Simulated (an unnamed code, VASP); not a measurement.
# BaMgSeO: VASP beside the unnamed code

```
Ba O Mg Se
1.0
     3.94143    0.00000    0.00000
     0.00000    3.94143    0.00000
     0.00000    0.00000   11.00576
Ba O Mg Se
2 2 2 2
Direct
  0.00000 0.00000 0.00078
  0.50000 0.50000 0.25245
  0.50000 0.50000 0.97660
  0.00000 0.00000 0.27663
  0.00000 0.00000 0.47440
  0.50000 0.50000 0.77883
  0.50000 0.50000 0.52140
  0.00000 0.00000 0.73184
```

Alike in both runs: functional PBE; k mesh 6 × 6 × 4; occupations gaussian, width 0.03 eV; no spin polarisation.

The unnamed code relaxed the structure, and its values are those at the end. VASP's run is a single point on that final structure, the one shown.

|  | VASP | unnamed code |
| --- | --- | --- |
| version | VASP 6.6.1 | unnamed code |
| potentials or method | VASP PAW PBE potentials, release 64 (Ba_sv, O, Mg, Se) | scalar-relativistic, plane waves, PAW |
| plane-wave cutoff (eV) | 520 | 420 |
| valence electrons in the cell | 48 | 84 |

The unnamed code gave:

| Item | Value |
| --- | --- |
| gap on the k mesh at the Fermi level (eV) | 1.31 |
| least direct gap on the mesh (eV) | 1.32 |
| rms of the force components (eV/Å) | 0.003 |

Question: Estimate VASP's values.

Answer: gap on the k mesh at the Fermi level (eV): 1.25; least direct gap on the mesh (eV): 1.26; rms of the force components (eV/Å): 0.043.

VASP's potentials hold 48 valence electrons a cell and the unnamed code's 84, so a difference there can come from the potentials and not from the codes.

Spin-orbit coupling is off throughout.

Cost of the runs:

- unnamed code: 52 s of wall time on 2 threads of an AMD EPYC 7R13 (Zen 3), started by `dft run input.yaml --threads 2 --pin off --max-ram 22528MiB --backend cpu --events-out ev --progress --plain --runs-dir out`.

Each time is that of a single run on a shared host, so it is rough. The unnamed code's time covers its whole relaxation, of 8 steps. The unnamed code was a development build.
